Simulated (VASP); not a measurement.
Here is a VASP 6.6.1 calculation.

INCAR

```
SYSTEM = AlC3
ALGO     = Normal         ! electronic algorithm
EDIFF    = 1E-6           ! SCF threshold, eV
ENCUT    = 600            ! plane-wave cutoff, eV
GGA      = PS             ! functional
GGA_COMPAT= .FALSE.      
ISIF     = 2              ! what is computed and relaxed
ISMEAR   = -1             ! smearing method
LASPH    = .TRUE.         ! aspherical terms in the spheres
LCHARG   = .TRUE.         ! write CHGCAR
LELF     = .TRUE.         ! ELF
LREAL    = .FALSE.        ! projectors in reciprocal space
LVHAR    = .TRUE.       
LWAVE    = .FALSE.        ! write WAVECAR
NBANDS   = 16             ! bands
NELM     = 120            ! most SCF steps
PREC     = Accurate       ! precision mode
SIGMA    = 0.02           ! smearing width, eV
```

File KPOINTS:

```
k-points
0
G
  6 6 6
  0 0 0
```

POSCAR

```
AlC3
1.0
    3.1884497679      0.0000000000      0.0000000000
    0.0000000000      3.1884497679      0.0000000000
    0.0000000000      0.0000000000      3.1884497679
Al C
1 3
Direct
    0.0000000000      0.0000000000      0.0000000000
    0.0000000000      0.5000000000      0.5000000000
    0.5000000000      0.0000000000      0.5000000000
    0.5000000000      0.5000000000      0.0000000000
```

Potentials or basis: VASP PAW PBE potentials, release 64 (Al, C).

Run with:

```console
$ cat potpaw_PBE.64/Al/POTCAR potpaw_PBE.64/C/POTCAR > POTCAR
$ mpirun -np 1 vasp_std > vasp.out
```

(1) Predict the pressure.

(2) What does it give for the band gap on the k mesh?

Answers

(1) -0.1 GPa.

(2) zero (an odd number of electrons rules out a gap without spin polarisation).

Caveat: the PAW data sets were made with another functional, which shifts forces and pressure a little; an odd number of electrons without spin polarisation forces a metal; a magnetic or distorted state may lie lower.

Timing: the PBEsol single point behind this (4 atoms in its input) needed 8.2 s (wall time) on one MPI rank of Intel Xeon 8481C. The host was shared with other jobs.
